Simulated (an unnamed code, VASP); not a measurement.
**Two plane-wave programs on Co**

Contents of INCAR:

```
PREC = Accurate ; ENCUT = 520
EDIFF = 1E-6 ; ISMEAR = -1
SIGMA = 0.05 ; LREAL = False
LASPH = True ; NELM = 150
ALGO = Normal ; ISIF = 2
LWAVE = False ; LCHARG = True
ISPIN = 2 ; MAGMOM = -1.558 -1.558
LORBIT = 11 ; LMAXMIX = 4
LELF = True ; LVHAR = True
NBANDS = 20
```

The input KPOINTS:

```
Automatic mesh
0
Gamma
  24 24 13
```

File POSCAR:

```
Co
1.0
    2.4904741665      0.0000000000      0.0000000000
   -1.2452370832      2.1568138957      0.0000000000
    0.0000000000      0.0000000000      4.0249495624
Co
2
Direct
    0.3333333333      0.6666666667      0.2500000000
    0.6666666667      0.3333333333      0.7500000000
```

Input for the unnamed code:

```yaml
crystal:
  lattice:
    - [2.4904582124, 0.0, 0.0]
    - [-1.2452291062, 2.156800079, 0.0]
    - [0.0, 0.0, 4.0249911823]
  atoms:
    - { symbol: Co, position: [0.3333333333, 0.6666666667, 0.25], spin: -1.558 }
    - { symbol: Co, position: [0.6666666667, 0.3333333333, 0.75], spin: -1.558 }
hamiltonian:
  xc: lda
  pseudopotentials:
    kind: paw
    paw:
      Co: "pseudopotentials/Co.paw"
basis:
  ecutwfc: 420
  fft_grid_basis: typed
kpoints:
  mp_grid: { grid: [24, 24, 13], shift: [0, 0, 0] }
magnetization:
  spin_polarized: true
scf:
  occupations: { method: fermi_dirac, width: 0.05 }
output:
  stress: true
```

Alike in both runs: task single point; functional LDA; k mesh 24 × 24 × 13; occupations fermi-dirac, width 0.05 eV; collinear spin.

|  | VASP | unnamed code |
| --- | --- | --- |
| version | VASP 6.6.1 | unnamed code |
| potentials or method | VASP PAW LDA potentials, release 64 (Co), cutoff 520 eV | plane waves (420 eV) with PAW, scalar-relativistic |
| valence electrons in the cell | 18 | 34 |

```csv
,VASP,unnamed code,unnamed code less VASP
pressure (GPa),-18.2,-17.4,+0.82
"traceless stress, the component that is largest in VASP (GPa)",-0.41,-0.32,+0.089
net moment per atom (μB),1.55,1.57,+0.029
size of the moment on the site where the two differ most (μB),1.55,1.63,+0.077
```

LDA's correlation is that of Perdew and Zunger in VASP and of Perdew and Wang (1992) in the unnamed code. Site moments also hang on the region over which each program counts them. VASP's potentials hold 18 valence electrons a cell and the unnamed code's 34, so a difference there can come from the potentials and not from the codes.
